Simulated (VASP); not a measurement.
Runs of VASP 6.6.1 on Pt. The structure is that of space group Im-3m (No. 229), or close to it. The cells are those of the table. This isn't the form of Pt at room conditions, which is fcc.

```tsv
task	cell	cutoff (eV)	gap on the mesh (eV)	pressure (GPa)
electric field gradients	a = 2.684 Å, angles 109.5°, 1 atom	400	none	16.7
electric field gradients	a = 2.757 Å, angles 109.5°, 1 atom	400	none	(a)
electric field gradients	a = 2.721 Å, angles 109.5°, 1 atom	400	none	4.6
electric field gradients	a = 2.793 Å, angles 109.5°, 1 atom	400	none	-12.2
relaxation of cell and atoms	relaxed from a = 2.628 Å, angles 109.5°, 1 atom	500	none	0.0
electric field gradients	a = 2.739 Å, angles 109.5°, 1 atom	400	none	(b)
```

Alike in all rows: level PBE; potentials or basis VASP PAW PBE potentials, release 64 (Pt); no spin polarisation; k mesh 15 × 15 × 15; smearing fermi-dirac 0.05 eV.

Question: Fill in the values left out.

Answer: (a) -4.8; (b) -0.4.

Caveats: spin-orbit coupling is left out, which moves the levels of the heavy elements; the cell stands under pressure (at least some runs); the cell stands under tension (at least some runs).

A k mesh can miss the band edges, and the runs leave out spin-orbit coupling on Pt.

A gap of «none» marks levels without a gap at the run's occupations.

Time and hardware: 6 timed runs behind this took 5.4 to 45 s of wall time each (median 12 s), on one MPI rank of Intel Xeon (Emerald Rapids) or Intel Xeon 8481C. For example: PBE cell relaxation, 45 s. Launch command: `mpirun -np 1 vasp_std > vasp.out`. The hosts were shared with other jobs.
